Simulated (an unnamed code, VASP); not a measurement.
# MoS2: VASP beside the unnamed code

INCAR

```
SYSTEM = MoS2
  ALGO = Normal
  EDIFF = 1E-6
  ENCUT = 520
  GGA = PS
  ISIF = 2
  ISMEAR = 1
  LASPH = .True.
  LCHARG = .False.
  LREAL = .False.
  LWAVE = .False.
  NBANDS = 35
  NELM = 60
  PREC = Accurate
  SIGMA = 0.17
```

The input KPOINTS:

```
k-points
0
Gamma
  12 12 4
  0 0 0
```

File POSCAR:

```
MoS2
1.0
    3.1765283684      0.0000000000      0.0000000000
   -1.5882641842      2.7509542629      0.0000000000
    0.0000000000      0.0000000000     13.1810044648
Mo S
2 4
Direct
    0.3333333333      0.6666666667      0.2500000000
    0.6666666667      0.3333333333      0.7500000000
    0.3333333333      0.6666666667      0.6259932117
    0.6666666667      0.3333333333      0.1259932117
    0.3333333333      0.6666666667      0.8740067883
    0.6666666667      0.3333333333      0.3740067883
```

Input for the unnamed code:

```yaml
crystal:
  lattice:
    - [3.1765283684, 0.0, 0.0]
    - [-1.5882641842, 2.7509542629, 0.0]
    - [0.0, 0.0, 13.1810044648]
  atoms:
    - { symbol: Mo, position: [0.3333333333, 0.6666666667, 0.25] }
    - { symbol: Mo, position: [0.6666666667, 0.3333333333, 0.75] }
    - { symbol: S, position: [0.3333333333, 0.6666666667, 0.6259932117] }
    - { symbol: S, position: [0.6666666667, 0.3333333333, 0.1259932117] }
    - { symbol: S, position: [0.3333333333, 0.6666666667, 0.8740067883] }
    - { symbol: S, position: [0.6666666667, 0.3333333333, 0.3740067883] }
basis:
  ecutwfc: 420
kpoints:
  mp_grid: { grid: [12, 12, 4] }
hamiltonian:
  xc: pbesol
scf:
  occupations: { method: cold, width: 0.2 }
output:
  forces: true
  stress: true
  eigenvalues: true
```

Alike in both runs: task single point; functional PBEsol; k mesh 12 × 12 × 4; no spin polarisation.

|  | VASP | unnamed code |
| --- | --- | --- |
| version | VASP 6.6.1 | unnamed code |
| potentials or method | VASP PAW PBE potentials, release 64 (Mo_sv, S) | scalar-relativistic, plane waves, PAW |
| plane-wave cutoff (eV) | 520 | 420 |
| occupations | methfessel-paxton of order 1, width 0.17 eV | cold, width 0.2 eV |
| valence electrons in the cell | 52 | 52 |

|  | VASP | unnamed code | unnamed code less VASP |
| --- | --- | --- | --- |
| pressure (GPa) | -9.4 | -9.4 | +0.01 |
| traceless stress, the component that is largest in VASP (GPa) | -4.57 | -4.51 | +0.058 |
| rms of the force components (eV/Å) | 0.697 | 0.697 | +0.0002 |

VASP's potentials were made for PBE, not for PBEsol. Atom by atom the forces differ by 0.000 eV/Å (rms over components).

Cost of the runs:

|  | VASP | unnamed code |
| --- | --- | --- |
| wall time | not given | 4.2 s |
| run on | 1 core | 2 threads |
| processor | AMD EPYC 9R45 (Zen 5) | AMD EPYC 7R43 (Zen 3) |
| launch command | `mpirun -np 1 vasp_std > vasp.out` | `dft run input.yaml --threads 2 --pin off --max-ram 4096MiB --backend cpu --events-out ev --progress --plain --runs-dir out` |

Each time is that of a single run on a shared host, so it is rough. A time includes anything else that the run computed. The unnamed code was a development build. These times show the scale of the cost.
